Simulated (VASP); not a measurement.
# Si in VASP: single point with LDA

Aim: the single point of Si with LDA.

Program: VASP 6.6.1. These are calculated values, not measurements. Logs are shortened: lines on timing, memory, paths and dates and some standing lists are left out, and cuts for length are marked.

## Step 1: The cell of the first run

The typed cell holds 8 atoms: a = 5.162 Å, b = 5.162 Å, c = 5.328 Å, α = 90.00°, β = 90.00°, γ = 56.28°.

## Step 2: Single point, LDA

Contents of INCAR:

```
  PREC = Accurate
  ENCUT = 500
  EDIFF = 1E-6
  ISMEAR = 0
  SIGMA = 0.15
  LREAL = False
  LASPH = True
  NELM = 120
  ALGO = Normal
  ISIF = 2
  LWAVE = False
  LCHARG = False
  NBANDS = 26
  GGA_COMPAT = False
```

Contents of KPOINTS:

```
regular mesh
0
Gamma
  8 8 6
```

Contents of POSCAR:

```
Si
1.0
    4.5521371075     -2.4347064069      0.0000000000
    4.5521371075      2.4347064069      0.0000000000
    0.0000000000      0.0000000000      5.3276483616
Si
8
Direct
    0.5199307658      0.5199538574      0.7709216894
    0.4800609657      0.4800523115      0.2290805475
    1.0199472258      0.0199373266      0.2709188606
   -0.0199526854      0.9800716506      0.7290832902
    0.7299227400      0.7298994070      0.4791717360
    0.2299004111      0.2299117393     -0.0208618714
    0.2701005908      0.2700768652      0.5208346479
    0.7700899861      0.7700968424      0.0208510998
```

Potentials or basis: VASP PAW LDA potentials, release 64 (Si).

Started as:

```
$ cat potpaw_LDA.64/Si/POTCAR > POTCAR
$ mpirun -np 1 vasp_std > vasp.out
```

OUTCAR:

```text
PREC = Accurate
   ENCUT = 500
   EDIFF = 1E-6
   ISMEAR = 0
   LREAL = False
   LASPH = True
   NELM = 120
   ISIF = 2

 ion  position               nearest neighbor table
   1  0.520  0.520  0.771-   5 2.46   2 2.47   4 2.47   4 2.47   7 2.64   8 2.64   6 2.86   2 2.91

   2  0.480  0.480  0.229-   7 2.46   1 2.47   3 2.47   3 2.47   5 2.64   6 2.64   8 2.86   1 2.91

   3  0.020  0.020  0.271-   6 2.46   4 2.47   2 2.47   2 2.47   8 2.64   7 2.64   5 2.86   4 2.91
[... 7 lines left out ...]
   7  0.270  0.270  0.521-   2 2.46   6 2.47   5 2.47   5 2.47   1 2.64   3 2.64   4 2.86   6 2.91

   8  0.770  0.770  0.021-   4 2.46   5 2.47   6 2.47   6 2.47   3 2.64   1 2.64   2 2.86   5 2.91

  LATTYP: Found a base centered orthorhombic cell.
 ALAT       =     4.8694128138
 B/A-ratio  =     1.8696862565
 C/A-ratio  =     1.0941048881

  Lattice vectors:

 A1 = (  -4.5521371075,  -2.4347064069,   0.0000000000)
 A2 = (   4.5521371075,  -2.4347064069,   0.0000000000)
 A3 = (   0.0000000000,   0.0000000000,   5.3276483616)

Analysis of symmetry for initial positions (statically):
=====================================================================
 Subroutine PRICEL returns:
 Original cell was already a primitive cell.

 Routine SETGRP: Setting up the symmetry group for a
 base centered orthorhombic supercell.

 Subroutine GETGRP returns: Found  1 space group operations
 (whereof  1 operations were pure point group operations)
 out of a pool of  8 trial point group operations.

The static configuration has the point symmetry C_1 .

Analysis of symmetry for dynamics (positions and initial velocities):
=====================================================================
 Subroutine PRICEL returns:
 Original cell was already a primitive cell.

 Routine SETGRP: Setting up the symmetry group for a
 base centered orthorhombic supercell.

 Subroutine GETGRP returns: Found  1 space group operations
 (whereof  1 operations were pure point group operations)
 out of a pool of  8 trial point group operations.

The dynamic configuration has the point symmetry C_1 .

 Subroutine INISYM returns: Found  1 space group operations
 (whereof  1 operations are pure point group operations),
 and found     1 'primitive' translations

----------------------------------------------------------------------------------------

                                     Primitive cell

[... 102 lines left out ...]
   EDIFF  = 0.1E-05   stopping-criterion for ELM
   LREAL  =      F    real-space projection
   EDIFFG = 0.1E-04   stopping-criterion for IOM
   NSW    =      0    number of steps for IOM
   IBRION =     -1    ionic relax: 0-MD 1-quasi-New 2-CG
   NFREE  =      0    steps in history (QN), initial steepest desc. (CG)
   ISIF   =      2    stress and relaxation
   ISYM   =      2    0-nonsym 1-usesym 2-fastsym
   POTIM  = 0.5000    time-step for ionic-motion
   TEBEG  =    0.0;   TEEND  =   0.0 temperature during run
   PSTRESS=    0.0 pullay stress
   NELECT =      32.0000    total number of electrons
   NUPDOWN=      -1.0000    fix difference up-down
   EMIN   =  10.00;   EMAX   =-10.00  energy-range for DOS
   EFERMI =   0.00;   METHOD = LEGACY
   ISMEAR =     0;   SIGMA  =   0.15  broadening in eV -4-tet -1-fermi 0-gaus
   EFERMI_NEDOS =   21; number of points for ismear=-14 and -15
   IALGO  =     38    algorithm
   IMIX   =      4    mixing-type and parameters
     AMIX     =   0.40;   BMIX     =  1.00
     AMIX_MAG =   1.60;   BMIX_MAG =  1.00
  volume/ion in A,a.u.               =      14.76        99.62
  Fermi-wavevector in a.u.,A,eV,Ry     =   1.059373  2.001925 15.269433  1.122272
  Thomas-Fermi vector in A             =   2.194716
   LORBIT       =      0    0 simple, 1 ext, 2 COOP (PROOUT), +10 PAW based schemes
   GGA     = CA    functional components
   LHFCALC =     F    Hartree Fock is set to
   AEXX    =    0.0000 exact exchange contribution
   IVDW    =     0    specifies the selected vdW correction
   LEPSILON=     F    determine dielectric tensor
   LRPA    =     F    only Hartree local field effects (RPA)
 non-spin polarized calculation
 Gauss-broadening in eV      SIGMA  =   0.15
  energy-cutoff  :      500.00
  volume of cell :      118.09
 maximum number of plane-waves:      3031
 NGX is ok and might be reduce to    40

 number of electron      32.0000000 magnetization

 Free energy of the ion-electron system (eV)
  ---------------------------------------------------
  ext. energy  EPLUGINS =         0.00000000
  ---------------------------------------------------
  free energy    TOTEN  =       -45.97648616 eV

  energy without entropy =      -45.94914877  energy(sigma->0) =      -45.96281746

 E-fermi :   9.5261     XC(G=0): -11.1178

 val. band max:        9.5251690377   @ k =  -0.2500  -0.2500   0.1667
 cond. band min:       9.5268193160   @ k =   0.5000   0.0000   0.3333
 fundamental gap:      0.0016502783
 Fermi energy:         9.5260677971

 k-point     1 :       0.0000    0.0000    0.0000
  band No.  band energies     occupation
      1      -4.4537      2.00000
      2       0.5256      2.00000
      3       0.5258      2.00000
      4       1.9622      2.00000
      5       2.3474      2.00000
      6       2.3496      2.00000
[... 685 lines left out ...]
     25      14.2110      0.00000
     26      14.3127      0.00000

 [... further k-points ...]
[... 5 lines left out ...]
  --------------------------------------------------------------------------------------
  -------------------------------------------------------------------------------------
  Total        0.9233314     -0.8298031      0.2157692      0.0000023      0.0000030     -0.8886613
  in kB       12.5268164    -11.2579194      2.9273358      0.0000308      0.0000413    -12.0564471
  external PRESSURE =       1.3987443 kB  Pullay stress =       0.0000000 kB

 VOLUME and BASIS-vectors are now :
 -----------------------------------------------------------------------------
  energy-cutoff  :      500.00
  volume of cell :      118.09
      direct lattice vectors                 reciprocal lattice vectors
     4.552137108 -2.434706407  0.000000000     0.109838519 -0.205363570  0.000000000
     4.552137108  2.434706407  0.000000000     0.109838519  0.205363570  0.000000000
     0.000000000  0.000000000  5.327648362     0.000000000  0.000000000  0.187700076

 POSITION                                       TOTAL-FORCE (eV/Angst)
 -----------------------------------------------------------------------------------
      4.73370      0.00006      4.10720         0.000736     -0.000084      0.000574
      4.37057     -0.00002      1.22046        -0.000716      0.000040     -0.000572
      0.18156     -0.00002      1.44336         0.000953      0.000040      0.000613
      8.92273      0.00006      3.88430        -0.000980     -0.000149     -0.000665
      6.64531     -0.00006      2.55286         0.000469      0.000097     -0.001268
      2.09313      0.00003      5.21650         0.000578     -0.000087     -0.000462
      2.45896     -0.00006      2.77482        -0.000429      0.000136      0.000846
      7.01114      0.00002      0.11109        -0.000611      0.000008      0.000934
 -----------------------------------------------------------------------------------
    total drift:                                0.000000      0.000000      0.000000

  FREE ENERGIE OF THE ION-ELECTRON SYSTEM (eV)
  ---------------------------------------------------
  free  energy   TOTEN  =       -45.9764861594 eV

  energy  without entropy=      -45.9491487653  energy(sigma->0) =      -45.96281746
```

It took 9.6 min on 1 thread of Oxide Virtual Turin-like, shared host; peak memory 0.43 GiB.

What came out:

```yaml
Free_energy: -45.9765 eV
Pressure: 0.1 GPa
Band_gap_on_the_k_mesh: zero (bands 16 and 17 overlap by 3.35 eV)
```

Stress tensor (GPa, compression positive):
```
 1.25  0.00 -1.21
 0.00 -1.13  0.00
-1.21  0.00  0.29
```
